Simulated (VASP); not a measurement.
# Ta2Si (P1) in VASP: single point with PBEsol

Aim: the single point of Ta2Si with PBEsol.

Everything below comes from runs of VASP 6.6.1. Logs are shortened: lines on timing, memory, paths and dates and some standing lists are left out, and cuts for length are marked.

## (1) The cell of the first run

The typed cell holds 6 atoms: a = 5.054 Å, b = 4.996 Å, c = 5.042 Å, α = 103.36°, β = 105.83°, γ = 120.21°.

## (2) Single point, PBEsol

Input file INCAR:

```
SYSTEM = Ta2Si
PREC = Accurate
ENCUT = 520
EDIFF = 1E-6
ISMEAR = 0
SIGMA = 0.1
LREAL = .FALSE.
LASPH = .TRUE.
NELM = 60
ALGO = Fast
ISIF = 2
LWAVE = .FALSE.
LCHARG = .FALSE.
GGA = PS
NBANDS = 35
```

Input file KPOINTS:

```
regular mesh
0
G
  8 8 8
  0 0 0
```

Input file POSCAR:

```
Ta2Si
1.0
   -3.1352151937      3.0490344036      2.5335149993
    3.0934842448     -3.0435399949      2.4757331291
    3.1303686861      3.0386934872     -2.5267923988
Ta Si
4 2
Direct
    0.6550624683      0.8006492982      0.5160073376
    0.8287755016      0.3508092333      0.1609851986
    0.3803075488      0.1684540182      0.5109796438
    0.1759711353      0.6916033230      0.8411975825
    0.2697333859      0.2604811963     -0.0109546062
    0.7722034753      0.7847609141     -0.0022377297
```

Potentials or basis: VASP PAW PBE potentials, release 64 (Ta_pv, Si).

Started as:

```console
> cat potpaw_PBE.64/Ta_pv/POTCAR potpaw_PBE.64/Si/POTCAR > POTCAR
> mpirun -np 1 vasp_std > vasp.out
```

OUTCAR:

```text
SYSTEM = Ta2Si
   PREC = Accurate
   ENCUT = 520
   EDIFF = 1E-6
   ISMEAR = 0
   LREAL = .FALSE.
   LASPH = .TRUE.
   NELM = 60
   ISIF = 2
   GGA = PS

 ion  position               nearest neighbor table
   1  0.655  0.801  0.516-   6 2.37   5 2.59   5 2.62   3 2.73   3 2.81   6 2.82   4 3.07   2 3.16
                             4 3.18   3 3.18   2 3.21   2 3.28   4 3.33   4 3.45   2 3.50
   2  0.829  0.351  0.161-   5 2.48   6 2.60   6 2.60   5 2.79   4 2.84   4 2.90   4 2.96   3 3.03
                             3 3.15   1 3.16   3 3.18   1 3.21   1 3.28   1 3.50   3 3.51
   3  0.380  0.168  0.511-   5 2.61   6 2.67   6 2.69   1 2.73   5 2.73   1 2.81   2 3.03   4 3.09
                             4 3.13   2 3.15   4 3.17   2 3.18   1 3.18   4 3.51   2 3.51
   4  0.176  0.692  0.841-   5 2.52   6 2.58   5 2.65   6 2.65   2 2.84   2 2.90   2 2.96   1 3.07
                             3 3.09   3 3.13   3 3.17   1 3.18   1 3.33   1 3.45   3 3.51
   5  0.270  0.260  0.989-   6 2.46   2 2.48   4 2.52   6 2.55   1 2.59   3 2.61   1 2.62   4 2.65
                             3 2.73   2 2.79
   6  0.772  0.785  0.998-   1 2.37   5 2.46   5 2.55   4 2.58   2 2.60   2 2.60   4 2.65   3 2.67
                             3 2.69   1 2.82

  LATTYP: Found a triclinic cell.
 ALAT       =    12.2702591371
 B/A-ratio  =     0.7037560081
 C/A-ratio  =     0.8285211995
 COS(alpha) =     0.0003945865
 COS(beta)  =     0.4679344185
 COS(gamma) =     0.8795463085

  Lattice vectors:

 A1 = (  -9.2756062268,   3.0428920939,  -7.4339219878)
 A2 = (  -3.0517532959,   3.0380455862,  -7.4849812575)
 A3 = (  -9.3542216170,  -3.0338469795,   2.5778516685)

Analysis of symmetry for initial positions (statically):
=====================================================================
 Subroutine PRICEL returns:
 Original cell was already a primitive cell.

 Routine SETGRP: Setting up the symmetry group for a
 triclinic supercell.

 Subroutine GETGRP returns: Found  1 space group operations
 (whereof  1 operations were pure point group operations)
 out of a pool of  2 trial point group operations.

The static configuration has the point symmetry C_1 .

Analysis of symmetry for dynamics (positions and initial velocities):
=====================================================================
 Subroutine PRICEL returns:
 Original cell was already a primitive cell.

 Routine SETGRP: Setting up the symmetry group for a
 triclinic supercell.

 Subroutine GETGRP returns: Found  1 space group operations
 (whereof  1 operations were pure point group operations)
 out of a pool of  2 trial point group operations.

The dynamic configuration has the point symmetry C_1 .

 Subroutine INISYM returns: Found  1 space group operations
 (whereof  1 operations are pure point group operations),
 and found     1 'primitive' translations

----------------------------------------------------------------------------------------

                                     Primitive cell

  volume of cell :      94.8914

  direct lattice vectors                    reciprocal lattice vectors
    -3.135215194  3.049034404  2.533514999     0.001764119  0.164046035  0.199465520
     3.093484245 -3.043539995  2.475733129     0.162320931 -0.000092718  0.200983120
     3.130368686  3.038693487 -2.526792399     0.160809700  0.164391640  0.001159357

  length of vectors
     5.054194630  4.996202058  5.041581701     0.258264801  0.258345326  0.229968943

  position of ions in fractional coordinates (direct lattice)
     0.655062468  0.800649298  0.516007338
     0.828775502  0.350809233  0.160985199
     0.380307549  0.168454018  0.510979644
     0.175971135  0.691603323  0.841197583
     0.269733386  0.260481196  0.989045394
     0.772203475  0.784760914  0.997762270

  ion indices of the primitive-cell ions
   primitive index   ion index
                 1           1
                 2           2
                 3           3
                 4           4
                 5           5
                 6           6

----------------------------------------------------------------------------------------

 KPOINTS: regular mesh

Automatic generation of k-mesh.
 Grid dimensions read from file:
 generate k-points for:    8    8    8

 Generating k-lattice:

  Cartesian coordinates                     Fractional coordinates (reciprocal lattice)
     0.000220515  0.020505754  0.024933190     0.125000000  0.000000000 -0.000000000
     0.020290116 -0.000011590  0.025122890     0.000000000  0.125000000 -0.000000000
     0.020101212  0.020548955  0.000144920    -0.000000000  0.000000000  0.125000000

  Length of vectors
     0.032283100  0.032293166  0.028746118

  Shift w.r.t. Gamma in fractional coordinates (k-lattice)
     0.000000000  0.000000000  0.000000000

 Subroutine IBZKPT returns following result:
 ===========================================

 Found    260 irreducible k-points:

 Following reciprocal coordinates:
            Coordinates               Weight
  0.000000  0.000000  0.000000      1.000000
  0.125000 -0.000000 -0.000000      2.000000
  0.250000 -0.000000 -0.000000      2.000000
  0.375000 -0.000000  0.000000      2.000000
  0.500000 -0.000000 -0.000000      1.000000
 -0.000000  0.125000  0.000000      2.000000
[... 16 lines left out ...]
  0.125000  0.375000  0.000000      2.000000
  0.250000  0.375000  0.000000      2.000000
 [... further k-points ...]
   k-points           NKPTS =    260   k-points in BZ     NKDIM =    260   number of bands    NBANDS=     35
   number of dos      NEDOS =    301   number of ions     NIONS =      6
   total plane-waves  NPLWV =  64000
   dimension x,y,z NGX =    40 NGY =   40 NGZ =   40
   dimension x,y,z NGXF=    80 NGYF=   80 NGZF=   80
   ions per type =               4   2
   NGX,Y,Z   is equivalent  to a cutoff of  13.16, 13.31, 13.19 a.u.
   NGXF,Y,Z  is equivalent  to a cutoff of  26.31, 26.62, 26.38 a.u.
 SYSTEM =  Ta2Si
   PREC   = accura    normal or accurate (medium, high low for compatibility)
   ISTART =      0    job   : 0-new  1-cont  2-samecut
   ICHARG =      2    charge: 1-file 2-atom 10-const
   ISPIN  =      1    spin polarized calculation?
   LNONCOLLINEAR =      F non collinear calculations
   LSORBIT =      F    spin-orbit coupling
   LASPH  =      T    aspherical Exc in radial PAW
   ENCUT  =  520.0 eV  38.22 Ry    6.18 a.u.   9.40  9.29  9.37*2*pi/ulx,y,z
   NELM   =     60;   NELMIN=  2; NELMDL= -5     # of ELM steps
   EDIFF  = 0.1E-05   stopping-criterion for ELM
   LREAL  =      F    real-space projection
   EDIFFG = 0.1E-04   stopping-criterion for IOM
   NSW    =      0    number of steps for IOM
   IBRION =     -1    ionic relax: 0-MD 1-quasi-New 2-CG
   NFREE  =      0    steps in history (QN), initial steepest desc. (CG)
   ISIF   =      2    stress and relaxation
   ISYM   =      2    0-nonsym 1-usesym 2-fastsym
   POTIM  = 0.5000    time-step for ionic-motion
   TEBEG  =    0.0;   TEEND  =   0.0 temperature during run
   PSTRESS=    0.0 pullay stress
   NELECT =      52.0000    total number of electrons
   NUPDOWN=      -1.0000    fix difference up-down
   EMIN   =  10.00;   EMAX   =-10.00  energy-range for DOS
   EFERMI =   0.00;   METHOD = LEGACY
   ISMEAR =     0;   SIGMA  =   0.10  broadening in eV -4-tet -1-fermi 0-gaus
   EFERMI_NEDOS =   21; number of points for ismear=-14 and -15
   IALGO  =     68    algorithm
   IMIX   =      4    mixing-type and parameters
     AMIX     =   0.40;   BMIX     =  1.00
     AMIX_MAG =   1.60;   BMIX_MAG =  1.00
  volume/ion in A,a.u.               =      15.82       106.73
  Fermi-wavevector in a.u.,A,eV,Ry     =   1.339678  2.531624 24.418879  1.794737
  Thomas-Fermi vector in A             =   2.468051
   LORBIT       =      0    0 simple, 1 ext, 2 COOP (PROOUT), +10 PAW based schemes
   GGA     = PS    functional components
   LHFCALC =     F    Hartree Fock is set to
   AEXX    =    0.0000 exact exchange contribution
   IVDW    =     0    specifies the selected vdW correction
   LEPSILON=     F    determine dielectric tensor
   LRPA    =     F    only Hartree local field effects (RPA)
 non-spin polarized calculation
 RMM-DIIS sequential band-by-band and
 Gauss-broadening in eV      SIGMA  =   0.10
  energy-cutoff  :      520.00
  volume of cell :       94.89
 maximum number of plane-waves:      2581
 NGX is ok and might be reduce to    40
   NGX = 19   NGY = 19   NGZ = 19

 number of electron      52.0000000 magnetization

 Free energy of the ion-electron system (eV)
  ---------------------------------------------------
  ext. energy  EPLUGINS =         0.00000000
  ---------------------------------------------------
  free energy    TOTEN  =       -64.35196497 eV

  energy without entropy =      -64.33635378  energy(sigma->0) =      -64.34415938

 E-fermi :   7.5269     XC(G=0): -12.5762

 val. band max:        7.5265636436   @ k =   0.5000   0.3750   0.1250
 cond. band min:       7.5296200121   @ k =   0.5000   0.1250   0.2500
 fundamental gap:      0.0030563686
 Fermi energy:         7.5269071899

 k-point     1 :       0.0000    0.0000    0.0000
  band No.  band energies     occupation
      1     -27.0608      2.00000
      2     -26.9579      2.00000
      3     -26.9351      2.00000
      4     -26.9256      2.00000
      5     -26.8174      2.00000
      6     -26.7937      2.00000
[... 27 lines left out ...]
     34      11.8283      0.00000
     35      12.9389      0.00000

 k-point     2 :       0.1250   -0.0000   -0.0000
  band No.  band energies     occupation
      1     -27.0784      2.00000
      2     -26.9962      2.00000
      3     -26.9249      2.00000
      4     -26.8877      2.00000
      5     -26.8221      2.00000
      6     -26.7928      2.00000
[... 27 lines left out ...]
     34      11.6443      0.00000
     35      12.5571      0.00000
[... 796 lines left out ...]
     34      11.0104      0.00000
     35      11.7451      0.00000

 k-point    24 :       0.2500    0.3750    0.0000
  band No.  band energies     occupation
      1     -27.0512      2.00000
      2     -27.0006      2.00000
      3     -26.9264      2.00000
      4     -26.8894      2.00000
      5     -26.8285      2.00000
      6     -26.7388      2.00000
[... 27 lines left out ...]
     34      11.1483      0.00000
     35      12.1135      0.00000

 [... further k-points ...]

------------------------ aborting loop because EDIFF is reached ----------------------------------------

  FORCE on cell =-STRESS in cart. coord.  units (eV):
  Direction    XX          YY          ZZ          XY          YZ          ZX
  --------------------------------------------------------------------------------------
  -------------------------------------------------------------------------------------
  Total        0.5899310      5.3885498      2.9797062     -0.3598411     -2.1716413      1.8299017
  in kB        9.9605916     90.9820776     50.3103571     -6.0756771    -36.6667178     30.8966726
  external PRESSURE =      50.4176754 kB  Pullay stress =       0.0000000 kB

 VOLUME and BASIS-vectors are now :
 -----------------------------------------------------------------------------
  energy-cutoff  :      520.00
  volume of cell :       94.89
      direct lattice vectors                 reciprocal lattice vectors
    -3.135215194  3.049034404  2.533514999     0.001764119  0.164046035  0.199465520
     3.093484245 -3.043539995  2.475733129     0.162320931 -0.000092718  0.200983120
     3.130368686  3.038693487 -2.526792399     0.160809700  0.164391640  0.001159357

 POSITION                                       TOTAL-FORCE (eV/Angst)
 -----------------------------------------------------------------------------------
      2.03833      1.12849      2.33796        -0.979600     -2.606370      2.967988
     -1.00922      1.94845      2.56145        -0.261538      2.320807      0.482079
      0.92832      2.19958      0.08942         0.281943     -1.053308     -0.463251
      4.22102      0.98776      0.03252        -1.738310      0.129837     -0.885880
      3.05620      3.03505     -1.17086         1.289029     -0.955770     -0.444523
      3.12999      2.99792      1.37811         1.408476      2.164804     -1.656413
 -----------------------------------------------------------------------------------
    total drift:                               -0.000023     -0.000090      0.000011

  FREE ENERGIE OF THE ION-ELECTRON SYSTEM (eV)
  ---------------------------------------------------
  free  energy   TOTEN  =       -64.3519649731 eV

  energy  without entropy=      -64.3363537808  energy(sigma->0) =      -64.34415938
```

It took 7.6 min on 1 thread of Intel Xeon 6975P-C (Granite Rapids), shared host; peak memory 0.73 GiB.

Results:

| Quantity | Value |
| --- | --- |
| Free energy | -64.3520 eV |
| Pressure | 5.0 GPa |
| Largest force | 4.070 eV/Å |
| Band gap on the k mesh | zero (bands 26 and 27 overlap by 0.64 eV) |

Forces in eV/Å, atoms in the order of the input:
```
Ta  -0.980 -2.606  2.968
Ta  -0.262  2.321  0.482
Ta   0.282 -1.053 -0.463
Ta  -1.738  0.130 -0.886
Si   1.289 -0.956 -0.445
Si   1.408  2.165 -1.656
```

Caveat: the cell stands under pressure; the PAW data sets were made with another functional, which shifts forces and pressure a little; spin-orbit coupling is left out, which moves the levels of the heavy elements.
